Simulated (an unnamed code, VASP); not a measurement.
**H in VASP and in the unnamed code**

```xyz
8
Lattice="6.7871 0.0000 0.0000 0.0000 6.7224 0.0000 0.0000 0.0000 6.9034" Properties=species:S:1:pos:R:3 pbc="T T T"
H     2.9119    4.6857    4.1012
H     6.3055    5.3979    2.8021
H     3.8752    1.3245    6.2538
H     0.4816    2.0367    0.6496
H     3.9175    0.7771    5.7415
H     0.5239    2.5841    1.1619
H     2.8696    4.1383    4.6136
H     6.2632    5.9453    2.2898
```

Alike in both runs: task relaxation of cell and atoms; functional PBE; k mesh 4 × 4 × 4; occupations gaussian, width 0.02 eV; no spin polarisation.

|  | VASP | unnamed code |
| --- | --- | --- |
| version | VASP 6.6.1 | unnamed code |
| potentials or method | VASP PAW PBE potentials, release 64 (H), cutoff 600 eV | scalar-relativistic, plane waves, PAW |
| valence electrons in the cell | 8 | 8 |

The unnamed code gave:

```
gap on the k mesh at the Fermi level, each at its own relaxed structure (eV)  : 9.60
relaxed volume (Å³/atom)                                                      : 39.37
relaxed length of the cell vector where the two differ most in proportion (Å) : 6.722
```

Task: Which values does VASP return?

Result: gap on the k mesh at the Fermi level, each at its own relaxed structure (eV): 9.21; relaxed volume (Å³/atom): 22.35; relaxed length of the cell vector where the two differ most in proportion (Å): 5.430.

One of these differences is far larger than is usual between the two programs; its cause wasn't traced.

Noted on VASP's run: the volume moved by over 15 %.
